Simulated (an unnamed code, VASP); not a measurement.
# One calculation of FeCo, two programs

```
CELL_PARAMETERS angstrom
2.85700 0.00000 0.00000
0.00000 2.85700 0.00000
0.00000 0.00000 2.85700
ATOMIC_POSITIONS crystal
Fe 0.50000 0.50000 0.50000
Co 0.00000 0.00000 0.00000
```

Alike in both runs: task relaxation of cell and atoms; functional r2SCAN; k mesh 14 × 14 × 14; occupations gaussian, width 0.1 eV; collinear spin.

```csv
,VASP,unnamed code
version,VASP 6.6.1,unnamed code
potentials or method,"VASP PAW PBE potentials, release 64 (Fe, Co)","scalar-relativistic, plane waves, PAW"
plane-wave cutoff (eV),660,500
valence electrons in the cell,17,33
```

The unnamed code gave:

```
gap on the k mesh at the Fermi level, each at its own relaxed structure (eV)  : none
net moment per atom (μB)                                                      : 2.41
size of the moment on the site where the two differ most (μB)                 : 1.96
relaxed volume (Å³/atom)                                                      : 11.43
relaxed length of the cell vector where the two differ most in proportion (Å) : 2.838
```

Question: Estimate VASP's values.

Answer: gap on the k mesh at the Fermi level, each at its own relaxed structure (eV): none; net moment per atom (μB): 2.40; size of the moment on the site where the two differ most (μB): 1.88; relaxed volume (Å³/atom): 11.41; relaxed length of the cell vector where the two differ most in proportion (Å): 2.836.

VASP's potentials were made for PBE, not for r2SCAN. Site moments also hang on the region over which each program counts them. A gap of «none» marks a metal or a gap that the smearing closes. VASP's potentials hold 17 valence electrons a cell and the unnamed code's 33, so a difference there can come from the potentials and not from the codes.

How long it took:

|  | VASP | unnamed code |
| --- | --- | --- |
| wall time | not given | 129 s |
| run on | 1 core | 1 thread |
| processor | AMD EPYC 7R13 (Zen 3) | Intel Xeon Platinum 8259CL (Skylake/Cascade Lake) |
| launch command | `mpirun -np 1 vasp_std > vasp.out` | `dft run input.yaml --threads 1 --pin off --max-ram 2560MiB --backend cpu --events-out ev --progress --plain --runs-dir out` |

Each time is that of a single run on a host shared with other jobs, which can slow it. The unnamed code's time covers its whole relaxation, of 4 steps. The unnamed code was a development build.
